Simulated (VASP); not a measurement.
Input of a VASP 6.6.1 run:

File INCAR:

```
SYSTEM = TlBr
ALGO = Normal ; EDIFF = 1E-6
ENCUT = 500 ; GGA = PE
GGA_COMPAT = .FALSE. ; ISIF = 2
ISMEAR = -1 ; LASPH = .TRUE.
LCHARG = .FALSE. ; LREAL = .FALSE.
LWAVE = .FALSE. ; NBANDS = 17
NELM = 120 ; PREC = Accurate
SIGMA = 0.05
```

The input KPOINTS:

```
k-points
0
G
  7 7 7
  0 0 0
```

File POSCAR:

```
TlBr
1.0
    4.0580590332      0.0000000000      0.0000000000
    0.0000000000      4.0580590332      0.0000000000
    0.0000000000      0.0000000000      4.0580590332
Tl Br
1 1
Direct
    0.0000000000      0.0000000000      0.0000000000
    0.5000000000      0.5000000000      0.5000000000
```

Potentials or basis: VASP PAW PBE potentials, release 64 (Tl_d, Br).

Command:

```bash
$ cat potpaw_PBE.64/Tl_d/POTCAR potpaw_PBE.64/Br/POTCAR > POTCAR
$ mpirun -np 1 vasp_std > vasp.out
```

(1) Estimate the pressure.

(2) Predict the band gap on the k mesh.

Answers

(1) -0.1 GPa.

(2) 2.38 eV.

Caveat: spin-orbit coupling is left out, which moves the levels of the heavy elements; an odd mesh through Γ misses points on the zone boundary, where band edges can lie.

Run time: the PBE single point behind this (2 atoms in its input) took 18 s on one MPI rank of Intel Xeon 8259CL. The host was shared, so the time is rough.
